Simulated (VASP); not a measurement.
# SiC (F-43m) in VASP: a series of runs

Runs on SiC. Level: PBE. Tasks: single point, relaxation of cell and atoms.

Everything below comes from runs of VASP 6.6.1. Logs are shortened: lines on timing, memory, paths and dates and some standing lists are left out, and cuts for length are marked.

**Experimental background.**

“Insight into the structural, elastic and electronic properties of a new orthorhombic 6O-SiC polytype”, 2020, pmc:7200658 quotes, for a bulk crystal of SiC: band gap 2.4 eV (indirect).

The results are compared with them further down.

## 1. The cell of the first run

It takes space group F-43m (No. 216, cubic). The conventional cell has a = 4.380 Å, b = 4.380 Å, c = 4.380 Å, α = 90.00°, β = 90.00°, γ = 90.00°. Si (site symmetry -43m) has 4 C at 1.90 Å within 2.5 Å. Within 2.5 Å of C (site symmetry -43m) lie 4 Si at 1.90 Å.

## 2. Single point, PBE

INCAR reads:

```
  ALGO = Normal
  EDIFF = 1E-6
  ENCUT = 600
  GGA = PE
  GGA_COMPAT = F
  ISIF = 2
  ISMEAR = -1
  LASPH = T
  LCHARG = T
  LELF = T
  LREAL = F
  LVHAR = T
  LWAVE = F
  NBANDS = 11
  NELM = 120
  PREC = Accurate
  SIGMA = 0.02
```

KPOINTS reads:

```
k-points
0
Gamma
  8 8 8
```

POSCAR reads:

```
SiC
1.0
    0.0000000000      2.1897697688      2.1897697688
    2.1897697688      0.0000000000      2.1897697688
    2.1897697688      2.1897697688      0.0000000000
Si C
1 1
Direct
    0.0000000000      0.0000000000      0.0000000000
    0.2500000000      0.2500000000      0.2500000000
```

Potentials or basis: VASP PAW PBE potentials, release 64 (Si, C).

Started as:

```console
cat potpaw_PBE.64/Si/POTCAR potpaw_PBE.64/C/POTCAR > POTCAR
mpirun -np 1 vasp_std > vasp.out
```

OUTCAR:

```text
EDIFF = 1E-6
   ENCUT = 600
   GGA = PE
   ISIF = 2
   ISMEAR = -1
   LASPH = T
   LREAL = F
   NELM = 120
   PREC = Accurate

 ion  position               nearest neighbor table
   1  0.000  0.000  0.000-   2 1.90   2 1.90   2 1.90   2 1.90
   2  0.250  0.250  0.250-   1 1.90   1 1.90   1 1.90   1 1.90

  LATTYP: Found a face centered cubic cell.
 ALAT       =     4.3795395376

  Lattice vectors:

 A1 = (   0.0000000000,   2.1897697688,   2.1897697688)
 A2 = (   2.1897697688,   0.0000000000,   2.1897697688)
 A3 = (   2.1897697688,   2.1897697688,   0.0000000000)

Analysis of symmetry for initial positions (statically):
=====================================================================
 Subroutine PRICEL returns:
 Original cell was already a primitive cell.

 Routine SETGRP: Setting up the symmetry group for a
 face centered cubic supercell.

 Subroutine GETGRP returns: Found 24 space group operations
 (whereof 24 operations were pure point group operations)
 out of a pool of 48 trial point group operations.

The static configuration has the point symmetry T_d .

Analysis of symmetry for dynamics (positions and initial velocities):
=====================================================================
 Subroutine PRICEL returns:
 Original cell was already a primitive cell.

 Routine SETGRP: Setting up the symmetry group for a
 face centered cubic supercell.

 Subroutine GETGRP returns: Found 24 space group operations
 (whereof 24 operations were pure point group operations)
 out of a pool of 48 trial point group operations.

The dynamic configuration has the point symmetry T_d .

 Subroutine INISYM returns: Found 24 space group operations
 (whereof 24 operations are pure point group operations),
 and found     1 'primitive' translations

----------------------------------------------------------------------------------------

                                     Primitive cell

  volume of cell :      21.0003

  direct lattice vectors                    reciprocal lattice vectors
     0.000000000  2.189769769  2.189769769    -0.228334507  0.228334507  0.228334507
     2.189769769  0.000000000  2.189769769     0.228334507 -0.228334507  0.228334507
     2.189769769  2.189769769  0.000000000     0.228334507  0.228334507 -0.228334507

  length of vectors
     3.096802106  3.096802106  3.096802106     0.395486967  0.395486967  0.395486967

  position of ions in fractional coordinates (direct lattice)
     0.000000000  0.000000000  0.000000000
     0.250000000  0.250000000  0.250000000

  ion indices of the primitive-cell ions
   primitive index   ion index
                 1           1
                 2           2

----------------------------------------------------------------------------------------

 KPOINTS: k-points

Automatic generation of k-mesh.
 Grid dimensions read from file:
 generate k-points for:    8    8    8

 Generating k-lattice:

  Cartesian coordinates                     Fractional coordinates (reciprocal lattice)
    -0.028541813  0.028541813  0.028541813     0.125000000  0.000000000  0.000000000
     0.028541813 -0.028541813  0.028541813     0.000000000  0.125000000  0.000000000
     0.028541813  0.028541813 -0.028541813     0.000000000  0.000000000  0.125000000

  Length of vectors
     0.049435871  0.049435871  0.049435871

  Shift w.r.t. Gamma in fractional coordinates (k-lattice)
     0.000000000  0.000000000  0.000000000

 Subroutine IBZKPT returns following result:
 ===========================================

 Found     29 irreducible k-points:

 Following reciprocal coordinates:
            Coordinates               Weight
  0.000000  0.000000  0.000000      1.000000
  0.125000  0.000000  0.000000      8.000000
  0.250000  0.000000  0.000000      8.000000
  0.375000  0.000000  0.000000      8.000000
  0.500000  0.000000  0.000000      4.000000
  0.125000  0.125000  0.000000      6.000000
[... 16 lines left out ...]
  0.500000  0.250000  0.125000     48.000000
 -0.375000  0.250000  0.125000     24.000000
 [... further k-points ...]
   k-points           NKPTS =     29   k-points in BZ     NKDIM =     29   number of bands    NBANDS=     11
   number of dos      NEDOS =    301   number of ions     NIONS =      2
   total plane-waves  NPLWV =  21952
   dimension x,y,z NGX =    28 NGY =   28 NGZ =   28
   dimension x,y,z NGXF=    56 NGYF=   56 NGZF=   56
   ions per type =               1   1
   NGX,Y,Z   is equivalent  to a cutoff of  15.03, 15.03, 15.03 a.u.
   NGXF,Y,Z  is equivalent  to a cutoff of  30.06, 30.06, 30.06 a.u.
 SYSTEM =  unknown system
   PREC   = accura    normal or accurate (medium, high low for compatibility)
   ISTART =      0    job   : 0-new  1-cont  2-samecut
   ICHARG =      2    charge: 1-file 2-atom 10-const
   ISPIN  =      1    spin polarized calculation?
   LNONCOLLINEAR =      F non collinear calculations
   LSORBIT =      F    spin-orbit coupling
   LASPH  =      T    aspherical Exc in radial PAW
   ENCUT  =  600.0 eV  44.10 Ry    6.64 a.u.   6.19  6.19  6.19*2*pi/ulx,y,z
   NELM   =    120;   NELMIN=  2; NELMDL= -5     # of ELM steps
   EDIFF  = 0.1E-05   stopping-criterion for ELM
   LREAL  =      F    real-space projection
   EDIFFG = 0.1E-04   stopping-criterion for IOM
   NSW    =      0    number of steps for IOM
   IBRION =     -1    ionic relax: 0-MD 1-quasi-New 2-CG
   NFREE  =      0    steps in history (QN), initial steepest desc. (CG)
   ISIF   =      2    stress and relaxation
   ISYM   =      2    0-nonsym 1-usesym 2-fastsym
   POTIM  = 0.5000    time-step for ionic-motion
   TEBEG  =    0.0;   TEEND  =   0.0 temperature during run
   PSTRESS=    0.0 pullay stress
   NELECT =       8.0000    total number of electrons
   NUPDOWN=      -1.0000    fix difference up-down
   EMIN   =  10.00;   EMAX   =-10.00  energy-range for DOS
   EFERMI =   0.00;   METHOD = LEGACY
   ISMEAR =    -1;   SIGMA  =   0.02  broadening in eV -4-tet -1-fermi 0-gaus
   EFERMI_NEDOS =   21; number of points for ismear=-14 and -15
   IALGO  =     38    algorithm
   IMIX   =      4    mixing-type and parameters
     AMIX     =   0.40;   BMIX     =  1.00
     AMIX_MAG =   1.60;   BMIX_MAG =  1.00
  volume/ion in A,a.u.               =      10.50        70.86
  Fermi-wavevector in a.u.,A,eV,Ry     =   1.186760  2.242652 19.162448  1.408400
  Thomas-Fermi vector in A             =   2.322926
   LORBIT       =      0    0 simple, 1 ext, 2 COOP (PROOUT), +10 PAW based schemes
   GGA     = PE    functional components
   LHFCALC =     F    Hartree Fock is set to
   AEXX    =    0.0000 exact exchange contribution
   IVDW    =     0    specifies the selected vdW correction
   LEPSILON=     F    determine dielectric tensor
   LRPA    =     F    only Hartree local field effects (RPA)
 non-spin polarized calculation
  energy-cutoff  :      600.00
  volume of cell :       21.00
 maximum number of plane-waves:       725
 NGX is ok and might be reduce to    28

 number of electron       8.0000000 magnetization

 Free energy of the ion-electron system (eV)
  ---------------------------------------------------
  ext. energy  EPLUGINS =         0.00000000
  ---------------------------------------------------
  free energy    TOTEN  =       -15.06115604 eV

  energy without entropy =      -15.06115604  energy(sigma->0) =      -15.06115604

 E-fermi :   8.4107     XC(G=0): -11.2914

 val. band max:        7.9420882021   @ k =   0.0000   0.0000   0.0000
 cond. band min:       9.3122545020   @ k =   0.5000   0.5000   0.0000
 fundamental gap:      1.3701662999
 Fermi energy:         8.4106969842

 k-point     1 :       0.0000    0.0000    0.0000
  band No.  band energies     occupation
      1      -7.3458      2.00000
      2       7.9421      2.00000
      3       7.9421      2.00000
      4       7.9421      2.00000
      5      14.0022      0.00000
      6      15.1473      0.00000
      7      15.1473      0.00000
      8      15.1473      0.00000
      9      22.3625      0.00000
     10      22.3625      0.00000
     11      24.1939      0.00000

 k-point     2 :       0.1250    0.0000    0.0000
  band No.  band energies     occupation
      1      -7.0447      2.00000
      2       6.4625      2.00000
      3       7.7419      2.00000
      4       7.7419      2.00000
      5      14.2718      0.00000
      6      15.4962      0.00000
      7      15.4962      0.00000
      8      15.6454      0.00000
      9      21.1592      0.00000
     10      21.1592      0.00000
     11      23.8796      0.00000

 k-point     3 :       0.2500    0.0000    0.0000
  band No.  band energies     occupation
      1      -6.1647      2.00000
      2       3.6764      2.00000
      3       7.3384      2.00000
      4       7.3384      2.00000
      5      13.8006      0.00000
      6      15.7583      0.00000
      7      15.7583      0.00000
      8      17.1637      0.00000
      9      20.9802      0.00000
     10      20.9802      0.00000
     11      22.9546      0.00000

 k-point     4 :       0.3750    0.0000    0.0000
  band No.  band energies     occupation
      1      -4.8297      2.00000
      2       0.9686      2.00000
      3       7.0123      2.00000
      4       7.0123      2.00000
      5      13.3858      0.00000
      6      15.3546      0.00000
      7      15.3546      0.00000
      8      17.8662      0.00000
      9      22.9309      0.00000
     10      22.9309      0.00000
     11      23.3131      0.00000
[... 239 lines left out ...]
 k-point    22 :       0.3750    0.2500    0.1250
  band No.  band energies     occupation
      1      -5.4001      2.00000
      2       3.4747      2.00000
      3       5.1101      2.00000
      4       6.6749      2.00000
      5      13.2575      0.00000
      6      15.4644      0.00000
      7      16.3038      0.00000
      8      17.8879      0.00000
      9      20.0639      0.00000
     10      23.8112      0.00000
     11      27.2043      0.00000

 k-point    23 :       0.5000    0.2500    0.1250
  band No.  band energies     occupation
      1      -4.1182      2.00000
      2       1.4726      2.00000
      3       4.3728      2.00000
      4       6.0357      2.00000
      5      13.2117      0.00000
      6      15.4302      0.00000
      7      17.0235      0.00000
      8      18.2762      0.00000
      9      21.1915      0.00000
     10      24.2896      0.00000
     11      27.0988      0.00000

 k-point    24 :      -0.3750    0.2500    0.1250
  band No.  band energies     occupation
      1      -3.1932      2.00000
      2       0.1817      2.00000
      3       4.2582      2.00000
      4       5.7053      2.00000
      5      13.1587      0.00000
      6      15.1144      0.00000
      7      17.9670      0.00000
      8      18.8174      0.00000
      9      21.2214      0.00000
     10      24.0316      0.00000
     11      27.0909      0.00000

 [... further k-points ...]

------------------------ aborting loop because EDIFF is reached ----------------------------------------

  FORCE on cell =-STRESS in cart. coord.  units (eV):
  Direction    XX          YY          ZZ          XY          YZ          ZX
  --------------------------------------------------------------------------------------
  -------------------------------------------------------------------------------------
  Total       -0.0196089     -0.0196089     -0.0196089      0.0000000      0.0000000     -0.0000000
  in kB       -1.4960255     -1.4960255     -1.4960255      0.0000000      0.0000000     -0.0000000
  external PRESSURE =      -1.4960255 kB  Pullay stress =       0.0000000 kB

 VOLUME and BASIS-vectors are now :
 -----------------------------------------------------------------------------
  energy-cutoff  :      600.00
  volume of cell :       21.00
      direct lattice vectors                 reciprocal lattice vectors
     0.000000000  2.189769769  2.189769769    -0.228334507  0.228334507  0.228334507
     2.189769769  0.000000000  2.189769769     0.228334507 -0.228334507  0.228334507
     2.189769769  2.189769769  0.000000000     0.228334507  0.228334507 -0.228334507

 POSITION                                       TOTAL-FORCE (eV/Angst)
 -----------------------------------------------------------------------------------
      0.00000      0.00000      0.00000        -0.000000     -0.000000     -0.000000
      1.09488      1.09488      1.09488         0.000000      0.000000      0.000000
 -----------------------------------------------------------------------------------
    total drift:                               -0.000000     -0.000000     -0.000000

  FREE ENERGIE OF THE ION-ELECTRON SYSTEM (eV)
  ---------------------------------------------------
  free  energy   TOTEN  =       -15.0611560436 eV

  energy  without entropy=      -15.0611560436  energy(sigma->0) =      -15.06115604
```

Run time: 9.6 s. Hardware: 1 thread of Intel Xeon 8481C, shared host; peak memory 0.15 GiB.

Results:

| Quantity | Value |
| --- | --- |
| Free energy | -15.0612 eV |
| Pressure | -0.1 GPa |
| Band gap on the k mesh | 1.37 eV (least direct gap 4.53 eV) |

## 3. Single point, PBE

This run uses another cell than the first one, of 10.06 Å³/atom.

INCAR reads:

```
SYSTEM = SiC
ALGO = Normal
EDIFF = 1E-6
ENCUT = 600
GGA = PE
GGA_COMPAT = .FALSE.
ISIF = 2
ISMEAR = -1
LASPH = .TRUE.
LCHARG = .FALSE.
LREAL = .FALSE.
LWAVE = .FALSE.
NBANDS = 11
NELM = 120
PREC = Accurate
SIGMA = 0.02
```

KPOINTS reads:

```
k-points
0
G
  8 8 8
  0 0 0
```

POSCAR reads:

```
SiC
1.0
    0.0000000000      2.1585899824      2.1585899824
    2.1585899824      0.0000000000      2.1585899824
    2.1585899824      2.1585899824      0.0000000000
Si C
1 1
Direct
    0.0000000000      0.0000000000      0.0000000000
    0.2500000000      0.2500000000      0.2500000000
```

Potentials or basis: VASP PAW PBE potentials, release 64 (Si, C).

Started as:

```console
cat potpaw_PBE.64/Si/POTCAR potpaw_PBE.64/C/POTCAR > POTCAR
mpirun -np 1 vasp_std > vasp.out
```

Wall time 5 s (1 thread of Intel Xeon 8481C, shared host); peak memory 0.13 GiB.

Results (log left out):

```yaml
Free_energy: -15.0346 eV
Pressure: 9.8 GPa
Band_gap_on_the_k_mesh: 1.33 eV (least direct gap 4.57 eV)
```

Levels at points of the mesh, in eV from the valence-band top:
| k point | band 1 | band 2 | band 3 | band 4 | band 5 | band 6 | band 7 | band 8 |
| --- | --- | --- | --- | --- | --- | --- | --- | --- |
| (0.00, 0.00, 0.00) | -15.63 | 0.00 | 0.00 | 0.00 | 6.57 | 7.51 | 7.51 | 7.51 |
| (0.50, 0.00, 0.00) | -11.95 | -8.69 | -1.06 | -1.06 | 5.69 | 7.34 | 7.34 | 10.21 |
| (0.50, 0.50, 0.00) | -10.47 | -7.89 | -3.24 | -3.24 | 1.33 | 4.42 | 14.37 | 14.37 |

Caveat: the cell stands under pressure.

(Continued in part 2 of 2.)
